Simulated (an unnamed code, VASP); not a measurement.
## One calculation of AlCu3, two programs

```
CELL_PARAMETERS angstrom
-4.18817 0.00000 0.00000
0.00000 -5.12997 0.00000
0.00000 0.00000 8.97014
ATOMIC_POSITIONS crystal
Al 0.00000 0.00000 0.33223
Al 0.00000 0.00000 0.83223
Al 0.50000 0.50000 0.16777
Al 0.50000 0.50000 0.66777
Cu 0.00000 0.50000 0.33358
Cu 0.00000 0.50000 0.83358
Cu 0.50000 0.00000 0.16642
Cu 0.50000 0.00000 0.66642
Cu 0.00000 0.74910 0.08191
Cu 0.00000 0.74910 0.58191
Cu 0.00000 0.25090 0.08191
Cu 0.00000 0.25090 0.58191
Cu 0.50000 0.75090 0.41809
Cu 0.50000 0.75090 0.91809
Cu 0.50000 0.24910 0.41809
Cu 0.50000 0.24910 0.91809
```

Alike in both runs: task single point; functional r2SCAN; k mesh 9 × 8 × 5; occupations gaussian, width 0.15 eV; no spin polarisation.

```csv
,VASP,unnamed code
version,VASP 6.6.1,unnamed code
potentials or method,"VASP PAW PBE potentials, release 64 (Al, Cu)","scalar-relativistic, plane waves, PAW"
plane-wave cutoff (eV),520,500
valence electrons in the cell,144,240
```

```csv
,VASP,unnamed code,unnamed code less VASP
gap on the k mesh at the Fermi level (eV),none,none,-
pressure (GPa),0.4,0.0,-0.38
"traceless stress, the component that is largest in VASP (GPa)",-0.35,-0.29,+0.064
rms of the force components (eV/Å),0.006,0.002,-0.0041
```

VASP's potentials were made for PBE, not for r2SCAN. Atom by atom the forces differ by 0.006 eV/Å (rms over components). A gap of «none» marks a metal or a gap that the smearing closes. With one functional, cell and mesh, what is left measures potentials, basis and numerics. VASP's potentials hold 144 valence electrons a cell and the unnamed code's 240, so a difference there can come from the potentials and not from the codes.

Run times:

|  | VASP | unnamed code |
| --- | --- | --- |
| wall time | not given | 202 s |
| run on | 1 MPI rank | 2 threads |
| processor | AMD EPYC 7R13 (Zen 3) | Arm Neoverse V2 |
| GPUs | 1 NVIDIA H100 GPU | none |
| launch command | `mpirun -np 1 vasp_std > vasp.out` | `dft run input.yaml --threads 2 --pin off --max-ram 5120MiB --backend cpu --events-out ev --progress --plain --runs-dir out` |

Each run was timed once on a shared host, so it is rough. A time includes anything else that the run computed. The unnamed code was a development build. These times show the scale of the cost.
